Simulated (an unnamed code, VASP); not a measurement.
GaN: VASP beside the unnamed code

```
Ga N
1.0
     0.00000    2.06634    2.06634
     2.06634    0.00000    2.06634
     2.06634    2.06634    0.00000
Ga N
1 1
Direct
  0.00000 0.00000 0.00000
  0.50000 0.50000 0.50000
```

Change from the starting cell: hydrostatic strain -2.0%.

Alike in both runs: task single point; functional r2SCAN; k mesh 10 × 10 × 10; no spin polarisation.

```csv
,VASP,unnamed code
version,VASP 6.6.1,unnamed code
potentials or method,"VASP PAW PBE potentials, release 64 (Ga_d, N_h)","plane waves, PAW"
plane-wave cutoff (eV),1460,500
occupations,"gaussian, width 0.01 eV",fixed
valence electrons in the cell,18,18
```

|  | VASP | unnamed code | unnamed code less VASP |
| --- | --- | --- | --- |
| gap on the k mesh at the Fermi level (eV) | 1.60 | 1.62 | +0.023 |
| pressure (GPa) | 18.3 | 16.9 | -1.41 |

VASP's potentials were made for PBE, not for r2SCAN.

How long it took:

|  | VASP | unnamed code |
| --- | --- | --- |
| wall time | not given | 1.2 s |
| run on | 1 core | 2 threads |
| processor | AMD EPYC 7R43 (Zen 3) | AMD EPYC 7R13 (Zen 3) |
| launch command | `mpirun -np 1 vasp_std > vasp.out` | `dft run input.yaml --threads 2 --pin off --max-ram 29491MiB --backend cpu --events-out ev --progress --plain --runs-dir out` |

Each run was timed once on a shared host, so it is rough. A run may also have computed things that aren't shown. The unnamed code was a development build.
